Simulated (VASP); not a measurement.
# BAs (F-43m) in VASP: settings compared

The runs below take BAs through single point, with PBE, B3LYP, HSE06.

Everything below comes from runs of VASP 6.6.1. Logs are shortened: lines on timing, memory, paths and dates and some standing lists are left out, and cuts for length are marked.

**1. The cell of the first run**

The structure is cubic, space group F-43m (No. 216). Conventional cell: a = 4.777 Å, b = 4.777 Å, c = 4.777 Å, α = 90.00°, β = 90.00°, γ = 90.00°. B (site symmetry -43m) has 4 As at 2.07 Å within 2.7 Å. As (site symmetry -43m) has 4 B at 2.07 Å within 2.7 Å.

**2. Single point, PBE**

Contents of INCAR:

```
  PREC = Accurate
  ENCUT = 500
  EDIFF = 1E-6
  ISMEAR = 0
  SIGMA = 0.01
  LREAL = False
  LASPH = True
  NELM = 120
  ALGO = Normal
  ISIF = 2
  LWAVE = False
  LCHARG = True
  GGA = PE
  LELF = True
  LVHAR = True
  NBANDS = 11
  GGA_COMPAT = False
```

Contents of KPOINTS:

```
regular mesh
0
Gamma
  4 4 4
```

Contents of POSCAR:

```
BAs
1.0
    0.0000000000      2.3885000000      2.3885000000
    2.3885000000      0.0000000000      2.3885000000
    2.3885000000      2.3885000000      0.0000000000
B As
1 1
Direct
    0.0000000000      0.0000000000      0.0000000000
    0.2500000000      0.2500000000      0.2500000000
```

Potentials or basis: VASP PAW PBE potentials, release 64 (B, As).

Run with:

```console
cat potpaw_PBE.64/B/POTCAR potpaw_PBE.64/As/POTCAR > POTCAR
mpirun -np 1 vasp_std > vasp.out
```

OUTCAR:

```text
PREC = Accurate
   ENCUT = 500
   EDIFF = 1E-6
   ISMEAR = 0
   LREAL = False
   LASPH = True
   NELM = 120
   ISIF = 2
   GGA = PE

 ion  position               nearest neighbor table
   1  0.000  0.000  0.000-   2 2.07   2 2.07   2 2.07   2 2.07
   2  0.250  0.250  0.250-   1 2.07   1 2.07   1 2.07   1 2.07

  LATTYP: Found a face centered cubic cell.
 ALAT       =     4.7770000000

  Lattice vectors:

 A1 = (   0.0000000000,   2.3885000000,   2.3885000000)
 A2 = (   2.3885000000,   0.0000000000,   2.3885000000)
 A3 = (   2.3885000000,   2.3885000000,   0.0000000000)

Analysis of symmetry for initial positions (statically):
=====================================================================
 Subroutine PRICEL returns:
 Original cell was already a primitive cell.

 Routine SETGRP: Setting up the symmetry group for a
 face centered cubic supercell.

 Subroutine GETGRP returns: Found 24 space group operations
 (whereof 24 operations were pure point group operations)
 out of a pool of 48 trial point group operations.

The static configuration has the point symmetry T_d .

Analysis of symmetry for dynamics (positions and initial velocities):
=====================================================================
 Subroutine PRICEL returns:
 Original cell was already a primitive cell.

 Routine SETGRP: Setting up the symmetry group for a
 face centered cubic supercell.

 Subroutine GETGRP returns: Found 24 space group operations
 (whereof 24 operations were pure point group operations)
 out of a pool of 48 trial point group operations.

The dynamic configuration has the point symmetry T_d .

 Subroutine INISYM returns: Found 24 space group operations
 (whereof 24 operations are pure point group operations),
 and found     1 'primitive' translations

----------------------------------------------------------------------------------------

                                     Primitive cell

  volume of cell :      27.2525

  direct lattice vectors                    reciprocal lattice vectors
     0.000000000  2.388500000  2.388500000    -0.209336404  0.209336404  0.209336404
     2.388500000  0.000000000  2.388500000     0.209336404 -0.209336404  0.209336404
     2.388500000  2.388500000  0.000000000     0.209336404  0.209336404 -0.209336404

  length of vectors
     3.377849094  3.377849094  3.377849094     0.362581287  0.362581287  0.362581287

  position of ions in fractional coordinates (direct lattice)
     0.000000000  0.000000000  0.000000000
     0.250000000  0.250000000  0.250000000

[... 68 lines left out ...]
   TEBEG  =    0.0;   TEEND  =   0.0 temperature during run
   PSTRESS=    0.0 pullay stress
   NELECT =       8.0000    total number of electrons
   NUPDOWN=      -1.0000    fix difference up-down
   EMIN   =  10.00;   EMAX   =-10.00  energy-range for DOS
   EFERMI =   0.00;   METHOD = LEGACY
   ISMEAR =     0;   SIGMA  =   0.01  broadening in eV -4-tet -1-fermi 0-gaus
   EFERMI_NEDOS =   21; number of points for ismear=-14 and -15
   IALGO  =     38    algorithm
   IMIX   =      4    mixing-type and parameters
     AMIX     =   0.40;   BMIX     =  1.00
     AMIX_MAG =   1.60;   BMIX_MAG =  1.00
  volume/ion in A,a.u.               =      13.63        91.95
  Fermi-wavevector in a.u.,A,eV,Ry     =   1.088018  2.056057 16.106360  1.183784
  Thomas-Fermi vector in A             =   2.224191
   LORBIT       =      0    0 simple, 1 ext, 2 COOP (PROOUT), +10 PAW based schemes
   GGA     = PE    functional components
   LHFCALC =     F    Hartree Fock is set to
   AEXX    =    0.0000 exact exchange contribution
   IVDW    =     0    specifies the selected vdW correction
   LEPSILON=     F    determine dielectric tensor
   LRPA    =     F    only Hartree local field effects (RPA)
 non-spin polarized calculation
 Gauss-broadening in eV      SIGMA  =   0.01
  energy-cutoff  :      500.00
  volume of cell :       27.25
 maximum number of plane-waves:       701
 NGX is ok and might be reduce to    28

 number of electron       8.0000000 magnetization

 Free energy of the ion-electron system (eV)
  ---------------------------------------------------
  ext. energy  EPLUGINS =         0.00000000
  ---------------------------------------------------
  free energy    TOTEN  =       -11.22749515 eV

  energy without entropy =      -11.22749515  energy(sigma->0) =      -11.22749515

 E-fermi :   6.2932     XC(G=0): -10.5627

 val. band max:        6.1664175907   @ k =   0.0000   0.0000   0.0000
 cond. band min:       7.5762901462   @ k =   0.5000   0.5000   0.0000
 fundamental gap:      1.4098725555
 Fermi energy:         6.2932488437

 k-point     1 :       0.0000    0.0000    0.0000
  band No.  band energies     occupation
      1      -9.2469      2.00000
      2       6.1664      2.00000
      3       6.1664      2.00000
      4       6.1664      2.00000
      5       9.4260      0.00000
      6       9.4260      0.00000
      7       9.4260      0.00000
      8      10.8564      0.00000
      9      15.7439      0.00000
     10      19.0910      0.00000
     11      19.0910      0.00000
[... 85 lines left out ...]
 k-point     8 :      -0.2500    0.5000    0.2500
  band No.  band energies     occupation
      1      -4.8935      2.00000
      2      -1.9039      2.00000
      3       0.6617      2.00000
      4       0.9570      2.00000
      5      11.4012      0.00000
      6      12.0996      0.00000
      7      12.9513      0.00000
      8      13.1857      0.00000
      9      18.4494      0.00000
     10      21.6959      0.00000
     11      21.8421      0.00000

------------------------ aborting loop because EDIFF is reached ----------------------------------------

  FORCE on cell =-STRESS in cart. coord.  units (eV):
  Direction    XX          YY          ZZ          XY          YZ          ZX
  --------------------------------------------------------------------------------------
  -------------------------------------------------------------------------------------
  Total        0.6863380      0.6863380      0.6863380      0.0000000     -0.0000000      0.0000000
  in kB       40.3499383     40.3499383     40.3499383      0.0000000     -0.0000000      0.0000000
  external PRESSURE =      40.3499383 kB  Pullay stress =       0.0000000 kB

 VOLUME and BASIS-vectors are now :
 -----------------------------------------------------------------------------
  energy-cutoff  :      500.00
  volume of cell :       27.25
      direct lattice vectors                 reciprocal lattice vectors
     0.000000000  2.388500000  2.388500000    -0.209336404  0.209336404  0.209336404
     2.388500000  0.000000000  2.388500000     0.209336404 -0.209336404  0.209336404
     2.388500000  2.388500000  0.000000000     0.209336404  0.209336404 -0.209336404

 POSITION                                       TOTAL-FORCE (eV/Angst)
 -----------------------------------------------------------------------------------
      0.00000      0.00000      0.00000         0.000000      0.000000      0.000000
      1.19425      1.19425      1.19425        -0.000000     -0.000000     -0.000000
 -----------------------------------------------------------------------------------
    total drift:                               -0.000000     -0.000000     -0.000000

  FREE ENERGIE OF THE ION-ELECTRON SYSTEM (eV)
  ---------------------------------------------------
  free  energy   TOTEN  =       -11.2274951473 eV

  energy  without entropy=      -11.2274951473  energy(sigma->0) =      -11.22749515
```

OSZICAR:

```text
N       E                     dE             d eps       ncg     rms          rms(c)
DAV:   1     0.117958156813E+02    0.11796E+02   -0.37993E+03   176   0.629E+02
DAV:   2    -0.113030085204E+02   -0.23099E+02   -0.22527E+02   254   0.101E+02
DAV:   3    -0.119009396317E+02   -0.59793E+00   -0.59716E+00   218   0.155E+01
DAV:   4    -0.119022898616E+02   -0.13502E-02   -0.13501E-02   211   0.880E-01
DAV:   5    -0.119022920451E+02   -0.21835E-05   -0.21835E-05   212   0.345E-02    0.500E+00
DAV:   6    -0.112975427249E+02    0.60475E+00   -0.16742E+00   182   0.525E+00    0.241E+00
DAV:   7    -0.112340716539E+02    0.63471E-01   -0.19579E-01   200   0.219E+00    0.101E+00
DAV:   8    -0.112269101146E+02    0.71615E-02   -0.23322E-02   188   0.864E-01    0.105E-01
DAV:   9    -0.112272984791E+02   -0.38836E-03   -0.89117E-04   206   0.167E-01    0.631E-02
DAV:  10    -0.112274893355E+02   -0.19086E-03   -0.23786E-04   190   0.943E-02    0.121E-02
DAV:  11    -0.112274946889E+02   -0.53534E-05   -0.51477E-06   214   0.152E-02    0.996E-03
DAV:  12    -0.112274951473E+02   -0.45842E-06   -0.31648E-06   182   0.986E-03
   1 F= -.11227495E+02 E0= -.11227495E+02  d E =-.363917E-73
```

stdout:

```text
POSCAR found type information on POSCAR B As
 POSCAR found :  2 types and       2 ions
 scaLAPACK will be used
 LDA part: xc-table for (Slater+PW92), standard interpolation
 POSCAR, INCAR and KPOINTS ok, starting setup
 FFT: planning ... GRIDC
 FFT: planning ... GRID_SOFT
 FFT: planning ... GRID
 WAVECAR not read
 entering main loop
```

It used 7.8 s of CPU time on 1 thread of Intel Xeon 8481C (shared host).

Results:

* Free energy: -11.2275 eV
* Pressure: 4.0 GPa
* Band gap on the k mesh: 1.41 eV (least direct gap 3.26 eV)

Caveat: the k points lie up to 0.57 Å⁻¹ apart. A k mesh can miss the band edges.

**3. Single point, B3LYP**

POSCAR is that of step 2.

Contents of INCAR.step1:

```
PREC = Accurate ; ENCUT = 420
EDIFF = 1E-5 ; ISMEAR = 0
SIGMA = 0.01 ; LREAL = False
LASPH = True ; NELM = 120
ALGO = Normal ; ISIF = 2
LWAVE = True ; LCHARG = False
GGA = PE ; NBANDS = 11
GGA_COMPAT = False
```

Contents of INCAR.step2:

```
PREC = Accurate ; ENCUT = 420
EDIFF = 1E-6 ; ISMEAR = 0
SIGMA = 0.01 ; LREAL = False
LASPH = True ; NELM = 120
ALGO = Normal ; ISIF = 2
LWAVE = False ; LCHARG = False
GGA = B3 ; LHFCALC = True
AEXX = 0.2 ; AGGAX = 0.72
AGGAC = 0.81 ; ALDAC = 0.19
PRECFOCK = Normal ; ISTART = 1
NBANDS = 11 ; GGA_COMPAT = False
```

Contents of KPOINTS:

```
Automatic mesh
0
Gamma
  4 4 4
```

Potentials or basis: VASP PAW PBE potentials, release 64 (B, As).

Run with:

```console
cat potpaw_PBE.64/B/POTCAR potpaw_PBE.64/As/POTCAR > POTCAR
cp INCAR.step1 INCAR
mpirun -np 1 vasp_std > vasp.out
cp INCAR.step2 INCAR
mpirun -np 1 vasp_std > vasp.out
```

Wall time 87 s (1 thread of Intel Xeon 8481C, shared host); peak memory 0.14 GiB.

It converged, with:

```yaml
Free_energy: -12.3602 eV
Pressure: 4.8 GPa
Band_gap_on_the_k_mesh: 2.84 eV (least direct gap 4.69 eV)
```

Levels at points of the mesh, in eV from the valence-band top:
```
           k point  band 2  band 3  band 4  band 5  band 6  band 7
(0.00, 0.00, 0.00)    0.00    0.00    0.00    4.69    4.69    4.69
(0.50, 0.00, 0.00)   -9.37   -1.93   -1.93    4.15    6.31    6.31
(0.50, 0.50, 0.00)   -9.18   -4.32   -4.32    2.84    2.90   13.24
```

Caveat: the k points lie up to 0.57 Å⁻¹ apart; the PAW data sets were made with another functional, which shifts forces and pressure a little.

**4. Single point, HSE06**

POSCAR is that of step 3.

Contents of INCAR.step1:

```
SYSTEM = BAs
  PREC = Accurate
  ENCUT = 420
  EDIFF = 1E-5
  ISMEAR = 0
  SIGMA = 0.01
  LREAL = .False.
  LASPH = .True.
  NELM = 120
  ALGO = Normal
  ISIF = 2
  LWAVE = .True.
  LCHARG = .False.
  NBANDS = 11
  GGA = PE
  GGA_COMPAT = .False.
```

Contents of INCAR.step2:

```
SYSTEM = BAs
  PREC = Accurate
  ENCUT = 420
  EDIFF = 1E-6
  ISMEAR = 0
  SIGMA = 0.01
  LREAL = .False.
  LASPH = .True.
  NELM = 120
  ALGO = Normal
  ISIF = 2
  LWAVE = .False.
  LCHARG = .False.
  GGA = PE
  LHFCALC = .True.
  HFSCREEN = 0.2079
  PRECFOCK = Normal
  NBANDS = 11
  ISTART = 1
  GGA_COMPAT = .False.
```

Contents of KPOINTS:

```
Automatic mesh
0
Gamma
  4 4 4
  0 0 0
```

Run with:

```console
cat potpaw_PBE.64/B/POTCAR potpaw_PBE.64/As/POTCAR > POTCAR
cp INCAR.step1 INCAR
mpirun -np 1 vasp_std > vasp.out
cp INCAR.step2 INCAR
mpirun -np 1 vasp_std > vasp.out
```

Wall time 1.8 min (1 thread of Intel Xeon 8481C, shared host); peak memory 0.24 GiB.

It converged, with:

```yaml
Free_energy: -13.0910 eV
Pressure: 0.0 GPa
Band_gap_on_the_k_mesh: 2.11 eV (least direct gap 4.14 eV)
```

Levels at points of the mesh, in eV from the valence-band top:
| k point | band 1 | band 2 | band 3 | band 4 | band 5 | band 6 | band 7 | band 8 | band 9 |
| --- | --- | --- | --- | --- | --- | --- | --- | --- | --- |
| (0.00, 0.00, 0.00) | -16.93 | 0.00 | 0.00 | 0.00 | 4.14 | 4.14 | 4.14 | 5.94 | 10.66 |
| (0.50, 0.00, 0.00) | -13.74 | -9.67 | -1.98 | -1.98 | 3.61 | 5.72 | 5.72 | 10.04 | 14.11 |
| (0.50, 0.50, 0.00) | -12.23 | -9.45 | -4.45 | -4.45 | 2.11 | 2.19 | 12.97 | 12.97 | 14.47 |

Caveat: the k points lie up to 0.57 Å⁻¹ apart; the PAW data sets were made with another functional, which shifts forces and pressure a little.

**5. The runs side by side**

| level | cutoff (eV) | grid for exact exchange (PRECFOCK) | share of exact exchange | screening parameter | gap on the mesh (eV) | pressure (GPa) |
| --- | --- | --- | --- | --- | --- | --- |
| PBE | 500 | - | - | - | 1.41 | 4.0 |
| B3LYP | 420 | Normal | 0.2 | - | 2.84 | 4.8 |
| HSE06 | 420 | Normal | 0.25 | 0.2079 1/Å | 2.11 | 0.0 |

Alike in all rows: task single point; potentials or basis VASP PAW PBE potentials, release 64 (B, As); no spin polarisation; cell as given; k mesh 4 × 4 × 4; smearing gaussian 0.01 eV.

Caveats: all runs use coarse meshes; the PAW data sets were made with another functional, which shifts forces and pressure a little (at least some runs).

Total energies depend on the potentials used, so only differences within one code and one set of settings carry meaning.
